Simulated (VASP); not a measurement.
# Rh (P6_3/mmc) in VASP: notebook

Runs on Rh. Level: r2SCAN. Tasks: single point.

Everything below comes from runs of VASP 6.6.1. Logs are shortened: lines on timing, memory, paths and dates and some standing lists are left out, and cuts for length are marked.

### 1 The cell of the first run

The structure is hexagonal, space group P6_3/mmc (No. 194). Conventional cell: a = 2.760 Å, b = 2.760 Å, c = 9.008 Å, α = 90.00°, β = 90.00°, γ = 120.00°. Within 3.6 Å of Rh (site symmetry -3m) lie 12 Rh at 2.76 Å. Rh (site symmetry -6m2) has 12 Rh at 2.76 Å within 3.6 Å.

This isn't the form of Rh at room conditions, which is fcc.

### 2 Single point, r2SCAN (14.86 Å³/atom)

File POSCAR:

```
Rh
1.0
    2.7602792308      0.0000000000      0.0000000000
   -1.3801396154      2.3904719354      0.0000000000
    0.0000000000      0.0000000000      9.0076183359
Rh
4
Direct
    0.0000000000      1.0000000000      0.0000000000
    0.0000000000      1.0000000000      0.5000000000
    0.3333333333      0.6666666667      0.2500000000
    0.6666666667      0.3333333333      0.7500000000
```

File INCAR.step1:

```
SYSTEM = Rh
PREC = Accurate
ENCUT = 520
ISMEAR = -1
SIGMA = 0.1
LREAL = .False.
LASPH = .True.
NELM = 80
NBANDS = 38
GGA = PE
ALGO = Normal
EDIFF = 1E-4
LWAVE = .True.
LCHARG = .False.
```

File INCAR.step2:

```
SYSTEM = Rh
PREC = Accurate
ENCUT = 520
EDIFF = 1E-6
ISMEAR = -1
SIGMA = 0.1
LREAL = .False.
LASPH = .True.
NELM = 80
ALGO = Normal
ISIF = 2
LWAVE = .False.
LCHARG = .True.
METAGGA = R2SCAN
LMIXTAU = .True.
LELF = .True.
LVHAR = .True.
NBANDS = 38
ISTART = 1
```

File KPOINTS:

```
Automatic mesh
0
Gamma
  15 15 4
  0 0 0
```

Potentials or basis: VASP PAW PBE potentials, release 64 (Rh_pv).

Launch:

```sh
> cat potpaw_PBE.64/Rh_pv/POTCAR > POTCAR
> cp INCAR.step1 INCAR
> mpirun -np 1 vasp_std > vasp.out
> cp INCAR.step2 INCAR
> mpirun -np 1 vasp_std > vasp.out
```

OUTCAR:

```text
SYSTEM = Rh
   PREC = Accurate
   ENCUT = 520
   EDIFF = 1E-6
   ISMEAR = -1
   LREAL = .False.
   LASPH = .True.
   NELM = 80
   ISIF = 2
   METAGGA = R2SCAN
   ISTART = 1

 ion  position               nearest neighbor table
   1  0.000  0.000  0.000-   3 2.76   4 2.76   3 2.76   4 2.76   4 2.76   3 2.76
   2  0.000  0.000  0.500-   3 2.76   4 2.76   3 2.76   4 2.76   4 2.76   3 2.76
   3  0.333  0.667  0.250-   1 2.76   2 2.76   1 2.76   2 2.76   1 2.76   2 2.76
   4  0.667  0.333  0.750-   1 2.76   2 2.76   1 2.76   2 2.76   1 2.76   2 2.76

  LATTYP: Found a hexagonal cell.
 ALAT       =     2.7602792308
 C/A-ratio  =     3.2632996819

  Lattice vectors:

 A1 = (   2.7602792308,   0.0000000000,   0.0000000000)
 A2 = (  -1.3801396154,   2.3904719354,   0.0000000000)
 A3 = (   0.0000000000,   0.0000000000,   9.0076183359)

Analysis of symmetry for initial positions (statically):
=====================================================================
 Subroutine PRICEL returns:
 Original cell was already a primitive cell.

 Routine SETGRP: Setting up the symmetry group for a
 hexagonal supercell.

 Subroutine GETGRP returns: Found 24 space group operations
 (whereof 12 operations were pure point group operations)
 out of a pool of 24 trial point group operations.

The static configuration has the point symmetry D_3d.
 The point group associated with its full space group is D_6h.

Analysis of symmetry for dynamics (positions and initial velocities):
=====================================================================
 Subroutine PRICEL returns:
 Original cell was already a primitive cell.

 Routine SETGRP: Setting up the symmetry group for a
 hexagonal supercell.

 Subroutine GETGRP returns: Found 24 space group operations
 (whereof 12 operations were pure point group operations)
 out of a pool of 24 trial point group operations.

The dynamic configuration has the point symmetry D_3d.
 The point group associated with its full space group is D_6h.

 Subroutine INISYM returns: Found 24 space group operations
 (whereof 12 operations are pure point group operations),
 and found     1 'primitive' translations

----------------------------------------------------------------------------------------

                                     Primitive cell

  volume of cell :      59.4356

  direct lattice vectors                    reciprocal lattice vectors
     2.760279231  0.000000000  0.000000000     0.362282188  0.209163719  0.000000000
    -1.380139615  2.390471935  0.000000000     0.000000000  0.418327438  0.000000000
     0.000000000  0.000000000  9.007618336     0.000000000  0.000000000  0.111017137

  length of vectors
     2.760279231  2.760279231  9.007618336     0.418327438  0.418327438  0.111017137

  position of ions in fractional coordinates (direct lattice)
     0.000000000  0.000000000  0.000000000
     0.000000000  0.000000000  0.500000000
     0.333333333  0.666666667  0.250000000
     0.666666667  0.333333333  0.750000000

  ion indices of the primitive-cell ions
   primitive index   ion index
                 1           1
                 2           2
                 3           3
                 4           4

----------------------------------------------------------------------------------------

 KPOINTS: Automatic mesh

Automatic generation of k-mesh.
 Grid dimensions read from file:
 generate k-points for:   15   15    4

 Generating k-lattice:

  Cartesian coordinates                     Fractional coordinates (reciprocal lattice)
     0.024152146  0.013944248  0.000000000     0.066666667 -0.000000000  0.000000000
     0.000000000  0.027888496  0.000000000     0.000000000  0.066666667  0.000000000
     0.000000000  0.000000000  0.027754284     0.000000000  0.000000000  0.250000000

  Length of vectors
     0.027888496  0.027888496  0.027754284

  Shift w.r.t. Gamma in fractional coordinates (k-lattice)
     0.000000000  0.000000000  0.000000000

 Subroutine IBZKPT returns following result:
 ===========================================

 Found     81 irreducible k-points:

 Following reciprocal coordinates:
            Coordinates               Weight
  0.000000  0.000000  0.000000      1.000000
  0.066667  0.000000  0.000000      6.000000
  0.133333  0.000000  0.000000      6.000000
  0.200000  0.000000  0.000000      6.000000
  0.266667  0.000000  0.000000      6.000000
  0.333333  0.000000  0.000000      6.000000
[... 16 lines left out ...]
  0.333333  0.200000  0.000000     12.000000
  0.400000  0.200000  0.000000      6.000000
 [... further k-points ...]
   k-points           NKPTS =     81   k-points in BZ     NKDIM =     81   number of bands    NBANDS=     38
   number of dos      NEDOS =    301   number of ions     NIONS =      4
   total plane-waves  NPLWV =  40320
   dimension x,y,z NGX =    24 NGY =   24 NGZ =   70
   dimension x,y,z NGXF=    48 NGYF=   48 NGZF=  140
   ions per type =               4
   NGX,Y,Z   is equivalent  to a cutoff of  14.45, 14.45, 12.92 a.u.
   NGXF,Y,Z  is equivalent  to a cutoff of  28.91, 28.91, 25.84 a.u.
 SYSTEM =  Rh
   PREC   = accura    normal or accurate (medium, high low for compatibility)
   ISTART =      1    job   : 0-new  1-cont  2-samecut
   ICHARG =      0    charge: 1-file 2-atom 10-const
   ISPIN  =      1    spin polarized calculation?
   LNONCOLLINEAR =      F non collinear calculations
   LSORBIT =      F    spin-orbit coupling
   LASPH  =      T    aspherical Exc in radial PAW
   ENCUT  =  520.0 eV  38.22 Ry    6.18 a.u.   5.13  5.13 16.75*2*pi/ulx,y,z
   NELM   =     80;   NELMIN=  2; NELMDL=  0     # of ELM steps
   EDIFF  = 0.1E-05   stopping-criterion for ELM
   LREAL  =      F    real-space projection
   EDIFFG = 0.1E-04   stopping-criterion for IOM
   NSW    =      0    number of steps for IOM
   IBRION =     -1    ionic relax: 0-MD 1-quasi-New 2-CG
   NFREE  =      0    steps in history (QN), initial steepest desc. (CG)
   ISIF   =      2    stress and relaxation
   ISYM   =      2    0-nonsym 1-usesym 2-fastsym
   POTIM  = 0.5000    time-step for ionic-motion
   TEBEG  =    0.0;   TEEND  =   0.0 temperature during run
   PSTRESS=    0.0 pullay stress
   NELECT =      60.0000    total number of electrons
   NUPDOWN=      -1.0000    fix difference up-down
   EMIN   =  10.00;   EMAX   =-10.00  energy-range for DOS
   EFERMI =   0.00;   METHOD = LEGACY
   ISMEAR =    -1;   SIGMA  =   0.10  broadening in eV -4-tet -1-fermi 0-gaus
   EFERMI_NEDOS =   21; number of points for ismear=-14 and -15
   IALGO  =     38    algorithm
   IMIX   =      4    mixing-type and parameters
     AMIX     =   0.40;   BMIX     =  1.00
     AMIX_MAG =   1.60;   BMIX_MAG =  1.00
  volume/ion in A,a.u.               =      14.86       100.27
  Fermi-wavevector in a.u.,A,eV,Ry     =   1.642264  3.103429 36.695345  2.697032
  Thomas-Fermi vector in A             =   2.732596
   LORBIT       =      0    0 simple, 1 ext, 2 COOP (PROOUT), +10 PAW based schemes
   METAGGA = R2SCAN    functional components
   LHFCALC =     F    Hartree Fock is set to
   AEXX    =    0.0000 exact exchange contribution
   IVDW    =     0    specifies the selected vdW correction
   LEPSILON=     F    determine dielectric tensor
   LRPA    =     F    only Hartree local field effects (RPA)
 non-spin polarized calculation
  energy-cutoff  :      520.00
  volume of cell :       59.44
 maximum number of plane-waves:      1616
 NGX is ok and might be reduce to    24

 number of electron      60.0000030 magnetization

 Free energy of the ion-electron system (eV)
  ---------------------------------------------------
  ext. energy  EPLUGINS =         0.00000000
  ---------------------------------------------------
  free energy    TOTEN  =       -96.31882752 eV

  energy without entropy =      -96.10961333  energy(sigma->0) =      -96.21422043

 E-fermi :  10.3814     XC(G=0): -14.6286

 val. band max:       10.3777375839   @ k =   0.3333   0.0667   0.0000
 cond. band min:      10.3851643050   @ k =   0.3333   0.2000   0.5000
 fundamental gap:      0.0074267211
 Fermi energy:        10.3814031753

 k-point     1 :       0.0000    0.0000    0.0000
  band No.  band energies     occupation
      1     -37.8739      2.00000
      2     -37.5797      2.00000
      3     -37.5757      2.00000
      4     -37.3588      2.00000
      5     -37.3588      2.00000
      6     -37.3249      2.00000
[... 30 lines left out ...]
     37      18.6487      0.00000
     38      25.2275      0.00000

 k-point     2 :       0.0667    0.0000    0.0000
  band No.  band energies     occupation
      1     -37.8654      2.00000
      2     -37.5818      2.00000
      3     -37.5783      2.00000
      4     -37.3784      2.00000
      5     -37.3651      2.00000
      6     -37.3399      2.00000
[... 30 lines left out ...]
     37      18.6319      0.00000
     38      25.3649      0.00000

 k-point     3 :       0.1333    0.0000    0.0000
  band No.  band energies     occupation
      1     -37.8411      2.00000
      2     -37.5913      2.00000
      3     -37.5903      2.00000
      4     -37.4325      2.00000
      5     -37.3826      2.00000
      6     -37.3807      2.00000
[... 30 lines left out ...]
     37      18.5936      0.00000
     38      25.6982      0.00000

 k-point     4 :       0.2000    0.0000    0.0000
  band No.  band energies     occupation
      1     -37.8035      2.00000
      2     -37.6247      2.00000
      3     -37.6179      2.00000
      4     -37.5093      2.00000
      5     -37.4491      2.00000
      6     -37.4079      2.00000
[... 30 lines left out ...]
     37      18.5700      0.00000
     38      25.4883      0.00000
[... 703 lines left out ...]
      4     -37.6773      2.00000
      5     -37.6487      2.00000
      6     -37.5587      2.00000
[... 30 lines left out ...]
     37      20.2082      0.00000
     38      20.3400      0.00000

 k-point    23 :       0.3333    0.2000    0.0000
  band No.  band energies     occupation
      1     -37.8067      2.00000
      2     -37.7806      2.00000
      3     -37.7242      2.00000
      4     -37.6993      2.00000
      5     -37.6114      2.00000
      6     -37.5803      2.00000
[... 30 lines left out ...]
     37      20.1421      0.00000
     38      20.1812      0.00000

 k-point    24 :       0.4000    0.2000    0.0000
  band No.  band energies     occupation
      1     -37.8165      2.00000
      2     -37.7884      2.00000
      3     -37.7315      2.00000
      4     -37.7080      2.00000
      5     -37.5955      2.00000
      6     -37.5831      2.00000
[... 30 lines left out ...]
     37      19.4523      0.00000
     38      19.4816      0.00000

 [... further k-points ...]

------------------------ aborting loop because EDIFF is reached ----------------------------------------

  FORCE on cell =-STRESS in cart. coord.  units (eV):
  Direction    XX          YY          ZZ          XY          YZ          ZX
  --------------------------------------------------------------------------------------
  -------------------------------------------------------------------------------------
  Total       -6.1791470     -6.1791470     -6.2510630      0.0000000      0.0000000      0.0000000
  in kB     -166.5683436   -166.5683436   -168.5069489      0.0000000      0.0000000      0.0000000
  external PRESSURE =    -167.2145454 kB  Pullay stress =       0.0000000 kB

 VOLUME and BASIS-vectors are now :
 -----------------------------------------------------------------------------
  energy-cutoff  :      520.00
  volume of cell :       59.44
      direct lattice vectors                 reciprocal lattice vectors
     2.760279231  0.000000000  0.000000000     0.362282188  0.209163719  0.000000000
    -1.380139615  2.390471935  0.000000000     0.000000000  0.418327438  0.000000000
     0.000000000  0.000000000  9.007618336     0.000000000  0.000000000  0.111017137

 POSITION                                       TOTAL-FORCE (eV/Angst)
 -----------------------------------------------------------------------------------
      0.00000      0.00000      0.00000         0.000000      0.000000      0.000000
      0.00000      0.00000      4.50381         0.000000      0.000000      0.000000
     -0.00000      1.59365      2.25190         0.000000     -0.000000      0.000000
      1.38014      0.79682      6.75571        -0.000000      0.000000     -0.000000
 -----------------------------------------------------------------------------------
    total drift:                               -0.000000      0.000000      0.000000

  FREE ENERGIE OF THE ION-ELECTRON SYSTEM (eV)
  ---------------------------------------------------
  free  energy   TOTEN  =       -96.3188275217 eV

  energy  without entropy=      -96.1096133285  energy(sigma->0) =      -96.21422043
```

Run time: 15 min. Hardware: 1 thread of Intel Xeon 8259CL, shared host; peak memory 0.28 GiB.

Results:

```yaml
Free_energy: -96.3188 eV
Pressure: -16.7 GPa
Band_gap_on_the_k_mesh: zero (bands 30 and 31 overlap by 1.77 eV)
```

Stress tensor (GPa, compression positive):
```
-16.66   0.00   0.00
  0.00 -16.66   0.00
  0.00   0.00 -16.85
```

Caveat: the cell stands under tension; the PAW data sets were made with another functional, which shifts forces and pressure a little.

### 3 Single point, r2SCAN, collinear spin, ferromagnetic start (12.09 Å³/atom)

This run uses another cell than the first one, of 12.09 Å³/atom.

File POSCAR:

```
Rh
1.0
    2.5764167025      0.0000000000      0.0000000000
   -1.2882083512      2.2312423151      0.0000000000
    0.0000000000      0.0000000000      8.4142690272
Rh
4
Direct
    0.0000000000      1.0000000000      0.0000000000
    0.0000000000      1.0000000000      0.5000000000
    0.3333333333      0.6666666667      0.2500000000
    0.6666666667      0.3333333333      0.7500000000
```

File INCAR.step1:

```
SYSTEM = Rh
PREC = Accurate
ENCUT = 520
ISMEAR = -1
SIGMA = 0.05
LREAL = .False.
LASPH = .True.
NELM = 150
ISPIN = 2
MAGMOM = 1 1 1 1
LMAXMIX = 4
NBANDS = 42
GGA = PE
ALGO = Normal
EDIFF = 1E-4
LWAVE = .True.
LCHARG = .False.
```

File INCAR.step2:

```
SYSTEM = Rh
PREC = Accurate
ENCUT = 520
EDIFF = 1E-6
ISMEAR = -1
SIGMA = 0.05
LREAL = .False.
LASPH = .True.
NELM = 150
ALGO = Normal
ISIF = 2
LWAVE = .False.
LCHARG = .False.
ISPIN = 2
MAGMOM = 1 1 1 1
LORBIT = 11
LMAXMIX = 4
METAGGA = R2SCAN
LMIXTAU = .True.
NBANDS = 42
ISTART = 1
```

KPOINTS is that of step 2.

Potentials or basis: VASP PAW PBE potentials, release 64 (Rh_pv).

Launch:

```sh
> cat potpaw_PBE.64/Rh_pv/POTCAR > POTCAR
> cp INCAR.step1 INCAR
> mpirun -np 1 vasp_std > vasp.out
> cp INCAR.step2 INCAR
> mpirun -np 1 vasp_std > vasp.out
```

Wall time 19 min (1 thread of Oxide Virtual Turin-like, shared host); peak memory 0.3 GiB.

Results (log left out):

```yaml
Free_energy: -95.5161 eV
Pressure: 51.8 GPa
Band_gap_on_the_k_mesh: zero (filled and empty bands overlap)
Net_moment: 0.00 μB per cell
Valence_electrons_inside_the_program's_atomic_spheres: Rh 14.09
```

Stress tensor (GPa, compression positive):
```
51.63  0.00  0.00
 0.00 51.63  0.00
 0.00  0.00 52.19
```

Levels at points of the mesh, in eV from the Fermi level:
Spin up:
```tsv
k point	band 26	band 27	band 28	band 29	band 30	band 31	band 32	band 33	band 34	band 35
(0.00, 0.00, 0.00)	-3.33	-3.33	-1.87	-1.87	-1.12	-1.12	-0.44	-0.44	0.54	0.54
(0.00, 0.00, 0.50)	-3.62	-1.47	-1.47	-1.47	-1.47	-1.29	-1.29	0.09	0.09	0.09
```
Spin down:
| k point | band 26 | band 27 | band 28 | band 29 | band 30 | band 31 | band 32 | band 33 | band 34 | band 35 |
| --- | --- | --- | --- | --- | --- | --- | --- | --- | --- | --- |
| (0.00, 0.00, 0.00) | -3.33 | -3.33 | -1.87 | -1.87 | -1.12 | -1.12 | -0.44 | -0.44 | 0.54 | 0.54 |
| (0.00, 0.00, 0.50) | -3.62 | -1.47 | -1.47 | -1.47 | -1.47 | -1.29 | -1.29 | 0.09 | 0.09 | 0.09 |

Caveat: the cell stands under pressure; the PAW data sets were made with another functional, which shifts forces and pressure a little.
